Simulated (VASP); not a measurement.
Write the native input for VASP 6.6.1 that does the following.

| Quantity | Value |
| --- | --- |
| Task | single point |
| Functional | PBE |
| Dispersion | D3(BJ) |
| Potentials or basis | VASP PAW PBE potentials, release 64 (Ti_sv, S) |
| Cutoff | 500 eV |
| k mesh | 14 × 14 × 8 |
| Occupations | fermi-dirac, width 0.15 eV |
| Spin | no spin polarisation |
| Dipole correction | no |
| Further INCAR settings | ALGO = Normal; EDIFF = 1e-06; NBANDS = 19 |

The structure of TiS2 lies in POSCAR:

```
TiS2
1.0
    3.3573886031     -0.0188645819      0.0217814028
   -1.6622747190      2.9170512536     -0.0223809725
   -0.0354495872      0.0220952334      5.5192672378
Ti S
1 2
Direct
    0.0021427355     -0.0203668331      0.0036961178
    0.3353996243      0.6462864668      0.2628940229
    0.6687806249      0.3129695385      0.7444989944
```

These files were run (other wordings do the same):

INCAR

```
SYSTEM = TiS2
ALGO = Normal
EDIFF = 1E-6
ENCUT = 500
GGA = PE
GGA_COMPAT = .False.
ISIF = 2
ISMEAR = -1
IVDW = 12
LASPH = .True.
LCHARG = .False.
LREAL = .False.
LWAVE = .False.
NBANDS = 19
NELM = 120
PREC = Accurate
SIGMA = 0.15
```

KPOINTS

```
k-points
0
Gamma
  14 14 8
  0 0 0
```

Potentials or basis: VASP PAW PBE potentials, release 64 (Ti_sv, S).

The run is started by

```sh
$ cat potpaw_PBE.64/Ti_sv/POTCAR potpaw_PBE.64/S/POTCAR > POTCAR
$ mpirun -np 1 vasp_std > vasp.out
```

Results of the run:

```yaml
Pressure: 0.0 GPa
Band_gap_on_the_k_mesh: zero (bands 12 and 13 overlap by 0.29 eV)
Dispersion_energy_per_atom: -0.411 eV
```

Wall time 11 min on 1 thread of Oxide Virtual Turin-like Processor, on a shared host, peak memory 0.7 GiB.
